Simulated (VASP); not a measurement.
# WSe2 (P-3m1) in VASP: single point with PBE+D3(BJ)

Aim: the single point of WSe2 with PBE+D3(BJ).

Everything below comes from runs of VASP 6.6.1. Logs are shortened: lines on timing, memory, paths and dates and some standing lists are left out, and cuts for length are marked.

### Step 1. The cell of the first run

The typed cell holds 6 atoms: a = 3.279 Å, b = 3.279 Å, c = 12.788 Å, α = 90.00°, β = 90.00°, γ = 120.00°.

### Step 2. Single point, PBE+D3(BJ)

File INCAR:

```
ALGO = Normal
EDIFF = 1E-6
ENCUT = 500
GGA = PE
GGA_COMPAT = False
ISIF = 2
ISMEAR = 0
ISYM = 0
IVDW = 12
LASPH = True
LCHARG = True
LELF = True
LREAL = False
LVHAR = True
LWAVE = False
NBANDS = 35
NELM = 120
PREC = Accurate
SIGMA = 0.02
```

File KPOINTS:

```
k-points
0
Gamma
  9 9 2
```

File POSCAR:

```
WSe2
1.0
    3.2791059040      0.0000000000      0.0000000000
   -1.6395529520      2.8397890146      0.0000000000
    0.0000000000      0.0000000000     12.7875318976
W Se
2 4
Direct
    0.6666666667      0.3333333333      0.2500772561
    0.3333333333      0.6666666667      0.7499227439
    0.3333333333      0.6666666667      0.3817713524
    0.6666666667      0.3333333333      0.8816181656
    0.3333333333      0.6666666667      0.1183818344
    0.6666666667      0.3333333333      0.6182286476
```

Potentials or basis: VASP PAW PBE potentials, release 64 (W_sv, Se).

Launch:

```bash
cat potpaw_PBE.64/W_sv/POTCAR potpaw_PBE.64/Se/POTCAR > POTCAR
mpirun -np 1 vasp_std > vasp.out
```

OUTCAR:

```text
EDIFF = 1E-6
   ENCUT = 500
   GGA = PE
   ISIF = 2
   ISMEAR = 0
   ISYM = 0
   IVDW = 12
   LASPH = True
   LREAL = False
   NELM = 120
   PREC = Accurate
 IVDW          = 12

 ion  position               nearest neighbor table
   1  0.667  0.333  0.250-   3 2.53   3 2.53   3 2.53   5 2.53   5 2.53   5 2.53
   2  0.333  0.667  0.750-   6 2.53   6 2.53   6 2.53   4 2.53   4 2.53   4 2.53
   3  0.333  0.667  0.382-   1 2.53   1 2.53   1 2.53
   4  0.667  0.333  0.882-   2 2.53   2 2.53   2 2.53
   5  0.333  0.667  0.118-   1 2.53   1 2.53   1 2.53
   6  0.667  0.333  0.618-   2 2.53   2 2.53   2 2.53

IMPORTANT INFORMATION: All symmetrisations will be switched off!
NOSYMM: (Re-)initialisation of all symmetry stuff for point group C_1.

----------------------------------------------------------------------------------------

                                     Primitive cell

  volume of cell :     119.0771

  direct lattice vectors                    reciprocal lattice vectors
     3.279105904  0.000000000  0.000000000     0.304961178  0.176069418  0.000000000
    -1.639552952  2.839789015  0.000000000     0.000000000  0.352138837  0.000000000
     0.000000000  0.000000000 12.787531898     0.000000000  0.000000000  0.078201173

  length of vectors
     3.279105904  3.279105904 12.787531898     0.352138837  0.352138837  0.078201173

  position of ions in fractional coordinates (direct lattice)
     0.666666667  0.333333333  0.250077256
     0.333333333  0.666666667  0.749922744
     0.333333333  0.666666667  0.381771352
     0.666666667  0.333333333  0.881618166
     0.333333333  0.666666667  0.118381834
     0.666666667  0.333333333  0.618228648

  ion indices of the primitive-cell ions
   primitive index   ion index
                 1           1
                 2           2
                 3           3
                 4           4
                 5           5
                 6           6

----------------------------------------------------------------------------------------

 KPOINTS: k-points

Automatic generation of k-mesh.
 Grid dimensions read from file:
 generate k-points for:    9    9    2

 Generating k-lattice:

  Cartesian coordinates                     Fractional coordinates (reciprocal lattice)
     0.033884575  0.019563269  0.000000000     0.111111111 -0.000000000  0.000000000
[... 59 lines left out ...]
   EDIFF  = 0.1E-05   stopping-criterion for ELM
   LREAL  =      F    real-space projection
   EDIFFG = 0.1E-04   stopping-criterion for IOM
   NSW    =      0    number of steps for IOM
   IBRION =     -1    ionic relax: 0-MD 1-quasi-New 2-CG
   NFREE  =      0    steps in history (QN), initial steepest desc. (CG)
   ISIF   =      2    stress and relaxation
   ISYM   =      0    0-nonsym 1-usesym 2-fastsym
   POTIM  = 0.5000    time-step for ionic-motion
   TEBEG  =    0.0;   TEEND  =   0.0 temperature during run
   PSTRESS=    0.0 pullay stress
   NELECT =      52.0000    total number of electrons
   NUPDOWN=      -1.0000    fix difference up-down
   EMIN   =  10.00;   EMAX   =-10.00  energy-range for DOS
   EFERMI =   0.00;   METHOD = LEGACY
   ISMEAR =     0;   SIGMA  =   0.02  broadening in eV -4-tet -1-fermi 0-gaus
   EFERMI_NEDOS =   21; number of points for ismear=-14 and -15
   IALGO  =     38    algorithm
   IMIX   =      4    mixing-type and parameters
     AMIX     =   0.40;   BMIX     =  1.00
     AMIX_MAG =   1.60;   BMIX_MAG =  1.00
  volume/ion in A,a.u.               =      19.85       133.93
  Fermi-wavevector in a.u.,A,eV,Ry     =   1.242033  2.347102 20.988979  1.542646
  Thomas-Fermi vector in A             =   2.376405
   LORBIT       =      0    0 simple, 1 ext, 2 COOP (PROOUT), +10 PAW based schemes
   GGA     = PE    functional components
   LHFCALC =     F    Hartree Fock is set to
   AEXX    =    0.0000 exact exchange contribution
   IVDW    =    12    specifies the selected vdW correction
   LEPSILON=     F    determine dielectric tensor
   LRPA    =     F    only Hartree local field effects (RPA)
 non-spin polarized calculation
 Gauss-broadening in eV      SIGMA  =   0.02
  energy-cutoff  :      500.00
  volume of cell :      119.08
 maximum number of plane-waves:      3066
   NGX = 11   NGY = 11   NGZ = 47

 number of electron      51.9999988 magnetization

 Free energy of the ion-electron system (eV)
  ---------------------------------------------------
  ext. energy  EPLUGINS =         0.00000000
  ---------------------------------------------------
  free energy    TOTEN  =       -43.07711026 eV

  energy without entropy =      -43.07711026  energy(sigma->0) =      -43.07711026

 E-fermi :   6.7123     XC(G=0): -10.8975

 val. band max:        6.5257096787   @ k =   0.0000   0.0000   0.0000
 cond. band min:       7.5181165113   @ k =   0.2222   0.1111   0.0000
 fundamental gap:      0.9924068326
 Fermi energy:         6.7123499555

 k-point     1 :       0.0000    0.0000    0.0000
  band No.  band energies     occupation
      1     -67.8182      2.00000
      2     -67.8181      2.00000
      3     -32.0691      2.00000
      4     -32.0690      2.00000
      5     -31.9319      2.00000
      6     -31.9319      2.00000
[... 901 lines left out ...]
     34      11.1343      0.00000
     35      11.3518      0.00000

 [... further k-points ...]

------------------------ aborting loop because EDIFF is reached ----------------------------------------

 Edisp (eV)   -2.85295

 E8    (eV) :    -1.2725

  FORCE on cell =-STRESS in cart. coord.  units (eV):
  Direction    XX          YY          ZZ          XY          YZ          ZX
  --------------------------------------------------------------------------------------
  -------------------------------------------------------------------------------------
  Total       0.21150     0.21150     0.32614     0.00000     0.00001    -0.00000
  in kB       2.84576     2.84574     4.38825     0.00002     0.00011    -0.00001
  external pressure =        3.36 kB  Pullay stress =        0.00 kB

 VOLUME and BASIS-vectors are now :
 -----------------------------------------------------------------------------
  energy-cutoff  :      500.00
  volume of cell :      119.08
      direct lattice vectors                 reciprocal lattice vectors
     3.279105904  0.000000000  0.000000000     0.304961178  0.176069418  0.000000000
    -1.639552952  2.839789015  0.000000000     0.000000000  0.352138837  0.000000000
     0.000000000  0.000000000 12.787531898     0.000000000  0.000000000  0.078201173

 POSITION                                       TOTAL-FORCE (eV/Angst)
 -----------------------------------------------------------------------------------
      1.63955      0.94660      3.19787         0.000001      0.000000     -0.000728
     -0.00000      1.89319      9.58966         0.000001     -0.000001      0.000730
     -0.00000      1.89319      4.88191         0.000001      0.000001      0.051611
      1.63955      0.94660     11.27372         0.000001      0.000000      0.053433
     -0.00000      1.89319      1.51381        -0.000002     -0.000000     -0.053361
      1.63955      0.94660      7.90562        -0.000002     -0.000001     -0.051685
 -----------------------------------------------------------------------------------
    total drift:                                0.000003     -0.000001      0.000002

  FREE ENERGIE OF THE ION-ELECTRON SYSTEM (eV)
  ---------------------------------------------------
  free  energy   TOTEN  =       -45.9300566355 eV

  energy  without entropy=      -45.9300566355  energy(sigma->0) =      -45.93005664
```

It took 5 min on 1 thread of Oxide Virtual Turin-like, shared host; peak memory 0.37 GiB.

Results:

```
Free energy                : -45.9301 eV
Pressure                   : 0.3 GPa
Largest force              : 0.053 eV/Å
Band gap on the k mesh     : 0.99 eV (least direct gap 1.56 eV)
Dispersion energy per atom : -0.475 eV
```

Forces in eV/Å, atoms in the order of the input:
```
W    0.000  0.000 -0.001
W    0.000  0.000  0.001
Se   0.000  0.000  0.052
Se   0.000  0.000  0.053
Se   0.000  0.000 -0.053
Se   0.000  0.000 -0.052
```

Caveat: spin-orbit coupling is left out, which moves the levels of the heavy elements.
